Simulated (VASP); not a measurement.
# C: single point with PBEsol+D4

The system is C, a slab with vacuum.

```xyz
2
Lattice="2.4569 0.0000 0.0000 -1.2284 2.1277 0.0000 0.0000 0.0000 28.9805" Properties=species:S:1:pos:R:3 pbc="T T T"
C     0.0000    1.4185   18.1631
C     2.4569    0.0000   18.1649
```

* Program: VASP 6.6.1
* Task: single point
* Functional: PBEsol
* Dispersion: D4
* Potentials or basis: VASP PAW PBE potentials, release 64 (C)
* Cutoff: 520 eV
* k mesh: 15 × 15 × 1
* Occupations: gaussian, width 0.04 eV
* Spin: no spin polarisation
* Dipole correction: yes
* Further INCAR settings: ALGO = Normal; EDIFF = 1e-06; NBANDS = 11; NELMDL = -8

The largest force is 0.031 eV/Å. The band gap on the k mesh is zero (filled and empty bands touch) and the dispersion energy per atom is -0.049 eV.

Forces on the atoms (eV/Å):
```
C    0.000  0.000  0.031
C    0.000  0.000 -0.031
```

Levels at points of the mesh, in eV from the Fermi level:
```csv
k point,band 1,band 2,band 3,band 4,band 5,band 6,band 7,band 8,band 9
"(0.00, 0.00, 0.00)",-19.57,-7.72,-3.00,-3.00,3.37,4.13,4.31,4.67,4.91
```

Wall time 62 s on 1 thread of Intel(R) Xeon(R) Processor (Emerald Rapids), with other jobs on the host, peak memory 0.24 GiB.

Caveat: the PAW data sets were made with another functional, which shifts forces and pressure a little.
